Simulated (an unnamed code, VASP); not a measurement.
## Zr2NbN3 in VASP and in the unnamed code

```xyz
6
Lattice="5.3670 0.0000 0.0000 -2.6835 4.6479 0.0000 0.0000 0.0000 3.0935" Properties=species:S:1:pos:R:3 pbc="T T T"
Zr    0.0000    3.0986    0.9132
Zr    2.6835    1.5493    0.9132
Nb    0.0000    0.0000    2.4600
N     2.6835    0.0000    2.4600
N    -1.3417    2.3240    2.4600
N     1.3417    2.3240    2.4600
```

Alike in both runs: functional PBE; k mesh 6 × 6 × 4; occupations gaussian, width 0.1 eV; no spin polarisation.

The unnamed code relaxed the structure, and its values are those at the end. VASP's run is a single point on that final structure, the one shown.

|  | VASP | unnamed code |
| --- | --- | --- |
| version | VASP 6.6.1 | unnamed code |
| potentials or method | VASP PAW PBE potentials, release 64 (Zr_sv, Nb_sv, N) | scalar-relativistic, plane waves, PAW |
| plane-wave cutoff (eV) | 520 | 420 |
| valence electrons in the cell | 52 | 52 |

```tsv
	VASP	unnamed code	unnamed code less VASP
gap on the k mesh at the Fermi level (eV)	none	none	-
pressure (GPa)	0.1	0.0	-0.14
```

A gap of «none» marks a metal or a gap that the smearing closes.

The k mesh is coarse, so the values compare programs but aren't converged.

How long it took:

- unnamed code: 158 s of wall time on 1 thread of an Intel Xeon Platinum 8175M (Skylake/Cascade Lake), started by `dft run input.yaml --threads 1 --pin off --max-ram 2560MiB --backend cpu --events-out ev --progress --plain --runs-dir out`.

Each time is that of a single run on a host shared with other jobs, which can slow it. The unnamed code's time covers its whole relaxation, of 19 steps. The unnamed code was a development build.
